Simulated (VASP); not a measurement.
# Nb2PdSe5 (Immm) in VASP: further runs, part 2 of 2

VASP 6.6.1.

## (3) Single point, PBE

This run uses another cell than the first one, of 23.06 Å³/atom.

The input, INCAR:

```
SYSTEM = Nb2PdSe5
PREC = Accurate
ENCUT = 520
EDIFF = 1E-7
ISMEAR = 0
SIGMA = 0.15
LREAL = .False.
LASPH = .True.
NELM = 80
ALGO = Normal
ISIF = 2
LWAVE = .False.
LCHARG = .False.
GGA = PE
NBANDS = 43
```

The input, KPOINTS:

```
Automatic mesh
0
Gamma
  3 3 3
  0 0 0
```

The input, POSCAR:

```
Nb2PdSe5
1.0
   -3.6269333643      2.3963729560      5.3062031531
    3.6269333643     -2.3963729560      5.3062031531
    3.6269333643      2.3963729560     -5.3062031531
Nb Pd Se
2 1 5
Direct
    0.3493475439      0.3493475439      0.0000000000
    0.6506524561      0.6506524561      0.0000000000
    0.0000000000      0.5000000000      0.5000000000
    0.5000000000      0.2344174430      0.7344174430
    0.5000000000      0.7655825570      0.2655825570
    0.7685607151      0.2685607151      0.5000000000
    0.2314392849      0.7314392849      0.5000000000
    0.0000000000      0.0000000000      0.0000000000
```

Potentials or basis: VASP PAW PBE potentials, release 64 (Nb_sv, Pd, Se).

Command:

```
$ cat potpaw_PBE.64/Nb_sv/POTCAR potpaw_PBE.64/Pd/POTCAR potpaw_PBE.64/Se/POTCAR > POTCAR
$ mpirun -np 1 vasp_std > vasp.out
```

OUTCAR:

```text
SYSTEM = Nb2PdSe5
   PREC = Accurate
   ENCUT = 520
   EDIFF = 1E-7
   ISMEAR = 0
   LREAL = .False.
   LASPH = .True.
   NELM = 80
   ISIF = 2
   GGA = PE

 ion  position               nearest neighbor table
   1  0.349  0.349  0.000-   4 2.50   5 2.50   6 2.55   6 2.55   3 2.88   3 2.88
   2  0.651  0.651  0.000-   5 2.50   4 2.50   7 2.55   7 2.55   3 2.88   3 2.88
   3  0.000  0.500  0.500-   6 2.46   7 2.46   2 2.88   1 2.88   2 2.88   1 2.88   5 3.07   5 3.07
                             4 3.07   4 3.07
   4  0.500  0.234  0.734-   1 2.50   2 2.50   3 3.07   3 3.07
   5  0.500  0.766  0.266-   2 2.50   1 2.50   3 3.07   3 3.07
   6  0.769  0.269  0.500-   3 2.46   1 2.55   1 2.55
   7  0.231  0.731  0.500-   3 2.46   2 2.55   2 2.55
   8  0.000  0.000  0.000-

  LATTYP: Found a body centered orthorhombic cell.
 ALAT       =     4.7927459120
 B/A-ratio  =     1.5135095542
 C/A-ratio  =     2.2142643280

  Lattice vectors:

 A1 = (   3.6269333643,   2.3963729560,   5.3062031531)
 A2 = (  -3.6269333643,  -2.3963729560,   5.3062031531)
 A3 = (   3.6269333643,  -2.3963729560,  -5.3062031531)

Analysis of symmetry for initial positions (statically):
=====================================================================
 Subroutine PRICEL returns:
 Original cell was already a primitive cell.

 Routine SETGRP: Setting up the symmetry group for a
 body centered orthorhombic supercell.

 Subroutine GETGRP returns: Found  8 space group operations
 (whereof  8 operations were pure point group operations)
 out of a pool of  8 trial point group operations.

The static configuration has the point symmetry D_2h.

Analysis of symmetry for dynamics (positions and initial velocities):
=====================================================================
 Subroutine PRICEL returns:
 Original cell was already a primitive cell.

 Routine SETGRP: Setting up the symmetry group for a
 body centered orthorhombic supercell.

 Subroutine GETGRP returns: Found  8 space group operations
 (whereof  8 operations were pure point group operations)
 out of a pool of  8 trial point group operations.

The dynamic configuration has the point symmetry D_2h.

 Subroutine INISYM returns: Found  8 space group operations
 (whereof  8 operations are pure point group operations),
 and found     1 'primitive' translations

----------------------------------------------------------------------------------------

                                     Primitive cell

  volume of cell :     184.4751

  direct lattice vectors                    reciprocal lattice vectors
    -3.626933364  2.396372956  5.306203153     0.000000000  0.208648657  0.094229336
     3.626933364 -2.396372956  5.306203153     0.137857509  0.000000000  0.094229336
     3.626933364  2.396372956 -5.306203153     0.137857509  0.208648657  0.000000000

  length of vectors
     6.859521913  6.859521913  6.859521913     0.228939796  0.166984612  0.250077898

  position of ions in fractional coordinates (direct lattice)
     0.349347544  0.349347544  0.000000000
     0.650652456  0.650652456  0.000000000
     0.000000000  0.500000000  0.500000000
     0.500000000  0.234417443  0.734417443
[... 47 lines left out ...]
  0.333333  0.333333  0.000000      8.000000
 -0.333333  0.333333  0.000000      4.000000
 -0.333333  0.333333  0.333333      2.000000
  0.333333 -0.333333  0.333333      2.000000
 -0.333333 -0.333333  0.333333      2.000000
   k-points           NKPTS =      8   k-points in BZ     NKDIM =      8   number of bands    NBANDS=     43
   number of dos      NEDOS =    301   number of ions     NIONS =      8
   total plane-waves  NPLWV = 157464
   dimension x,y,z NGX =    54 NGY =   54 NGZ =   54
   dimension x,y,z NGXF=   108 NGYF=  108 NGZF=  108
   ions per type =               2   1   5
   NGX,Y,Z   is equivalent  to a cutoff of  13.09, 13.09, 13.09 a.u.
   NGXF,Y,Z  is equivalent  to a cutoff of  26.17, 26.17, 26.17 a.u.
 SYSTEM =  Nb2PdSe5
   PREC   = accura    normal or accurate (medium, high low for compatibility)
   ISTART =      0    job   : 0-new  1-cont  2-samecut
   ICHARG =      2    charge: 1-file 2-atom 10-const
   ISPIN  =      1    spin polarized calculation?
   LNONCOLLINEAR =      F non collinear calculations
   LSORBIT =      F    spin-orbit coupling
   LASPH  =      T    aspherical Exc in radial PAW
   ENCUT  =  520.0 eV  38.22 Ry    6.18 a.u.  12.75 12.75 12.75*2*pi/ulx,y,z
   NELM   =     80;   NELMIN=  2; NELMDL= -5     # of ELM steps
   EDIFF  = 0.1E-06   stopping-criterion for ELM
   LREAL  =      F    real-space projection
   EDIFFG = 0.1E-05   stopping-criterion for IOM
   NSW    =      0    number of steps for IOM
   IBRION =     -1    ionic relax: 0-MD 1-quasi-New 2-CG
   NFREE  =      0    steps in history (QN), initial steepest desc. (CG)
   ISIF   =      2    stress and relaxation
   ISYM   =      2    0-nonsym 1-usesym 2-fastsym
   POTIM  = 0.5000    time-step for ionic-motion
   TEBEG  =    0.0;   TEEND  =   0.0 temperature during run
   PSTRESS=    0.0 pullay stress
   NELECT =      66.0000    total number of electrons
   NUPDOWN=      -1.0000    fix difference up-down
   EMIN   =  10.00;   EMAX   =-10.00  energy-range for DOS
   EFERMI =   0.00;   METHOD = LEGACY
   ISMEAR =     0;   SIGMA  =   0.15  broadening in eV -4-tet -1-fermi 0-gaus
   EFERMI_NEDOS =   21; number of points for ismear=-14 and -15
   IALGO  =     38    algorithm
   IMIX   =      4    mixing-type and parameters
     AMIX     =   0.40;   BMIX     =  1.00
     AMIX_MAG =   1.60;   BMIX_MAG =  1.00
  volume/ion in A,a.u.               =      23.06       155.61
  Fermi-wavevector in a.u.,A,eV,Ry     =   1.162189  2.196219 18.377170  1.350684
  Thomas-Fermi vector in A             =   2.298753
   LORBIT       =      0    0 simple, 1 ext, 2 COOP (PROOUT), +10 PAW based schemes
   GGA     = PE    functional components
   LHFCALC =     F    Hartree Fock is set to
   AEXX    =    0.0000 exact exchange contribution
   IVDW    =     0    specifies the selected vdW correction
   LEPSILON=     F    determine dielectric tensor
   LRPA    =     F    only Hartree local field effects (RPA)
 non-spin polarized calculation
 Gauss-broadening in eV      SIGMA  =   0.15
  energy-cutoff  :      520.00
  volume of cell :      184.48
 maximum number of plane-waves:      4983
 NGX is ok and might be reduce to    54

 number of electron      66.0000002 magnetization

 Free energy of the ion-electron system (eV)
  ---------------------------------------------------
  ext. energy  EPLUGINS =         0.00000000
  ---------------------------------------------------
  free energy    TOTEN  =       -44.97945123 eV

  energy without entropy =      -44.91418001  energy(sigma->0) =      -44.94681562

 E-fermi :   5.4263     XC(G=0): -10.0585

 val. band max:        5.3913255771   @ k =   0.3333  -0.3333   0.3333
 cond. band min:       5.4749684173   @ k =   0.3333   0.3333   0.0000
 fundamental gap:      0.0836428402
 Fermi energy:         5.4263451812

 k-point     1 :       0.0000    0.0000    0.0000
  band No.  band energies     occupation
      1     -50.1445      2.00000
      2     -50.1292      2.00000
      3     -26.3588      2.00000
      4     -26.2731      2.00000
      5     -26.2597      2.00000
      6     -26.2036      2.00000
[... 357 lines left out ...]
     42       8.6454      0.00000
     43       8.8736      0.00000

------------------------ aborting loop because EDIFF is reached ----------------------------------------

  FORCE on cell =-STRESS in cart. coord.  units (eV):
  Direction    XX          YY          ZZ          XY          YZ          ZX
  --------------------------------------------------------------------------------------
  -------------------------------------------------------------------------------------
  Total        0.6770550     -0.0327805      0.5014147      0.0000000      0.0000000      0.0000000
  in kB        5.8802620     -0.2847003      4.3548158      0.0000000      0.0000000      0.0000000
  external PRESSURE =       3.3167925 kB  Pullay stress =       0.0000000 kB

 VOLUME and BASIS-vectors are now :
 -----------------------------------------------------------------------------
  energy-cutoff  :      520.00
  volume of cell :      184.48
      direct lattice vectors                 reciprocal lattice vectors
    -3.626933364  2.396372956  5.306203153     0.000000000  0.208648657  0.094229336
     3.626933364 -2.396372956  5.306203153     0.137857509  0.000000000  0.094229336
     3.626933364  2.396372956 -5.306203153     0.137857509  0.208648657  0.000000000

 POSITION                                       TOTAL-FORCE (eV/Angst)
 -----------------------------------------------------------------------------------
      0.00000      0.00000      3.70742         0.000000      0.000000      0.009814
      0.00000      0.00000      6.90499         0.000000     -0.000000     -0.009814
      3.62693      0.00000      0.00000         0.000000     -0.000000      0.000000
      1.70043      2.39637      0.00000        -0.043049     -0.000000     -0.000000
      1.92650      0.00000      5.30620         0.043049     -0.000000      0.000000
     -0.00000      2.39637      2.85008         0.000000      0.000000      0.017032
      3.62693      0.00000      2.45613         0.000000     -0.000000     -0.017032
      0.00000      0.00000      0.00000         0.000000     -0.000000      0.000000
 -----------------------------------------------------------------------------------
    total drift:                               -0.000000     -0.000000      0.000000

  FREE ENERGIE OF THE ION-ELECTRON SYSTEM (eV)
  ---------------------------------------------------
  free  energy   TOTEN  =       -44.9794512326 eV

  energy  without entropy=      -44.9141800112  energy(sigma->0) =      -44.94681562
```

It took 7.8 min on 1 thread of Intel Xeon 8259CL, shared host; peak memory 0.41 GiB.

What came out:

* Free energy: -44.9795 eV
* Pressure: 0.3 GPa
* Largest force: 0.043 eV/Å
* Band gap on the k mesh: zero (bands 33 and 34 overlap by 0.56 eV)

Forces in eV/Å, atoms in the order of the input:
```
Nb   0.000  0.000  0.010
Nb   0.000  0.000 -0.010
Pd   0.000  0.000  0.000
Se  -0.043  0.000  0.000
Se   0.043  0.000  0.000
Se   0.000  0.000  0.017
Se   0.000  0.000 -0.017
Se   0.000  0.000  0.000
```

Stress tensor (GPa, compression positive):
```
 0.59  0.00  0.00
 0.00 -0.03  0.00
 0.00  0.00  0.44
```

Caveat: the k points lie up to 0.48 Å⁻¹ apart, too coarse for converged energies and pressures of a metal.

The gap in the log of VASP goes by the Fermi energy; the results here count the filled bands.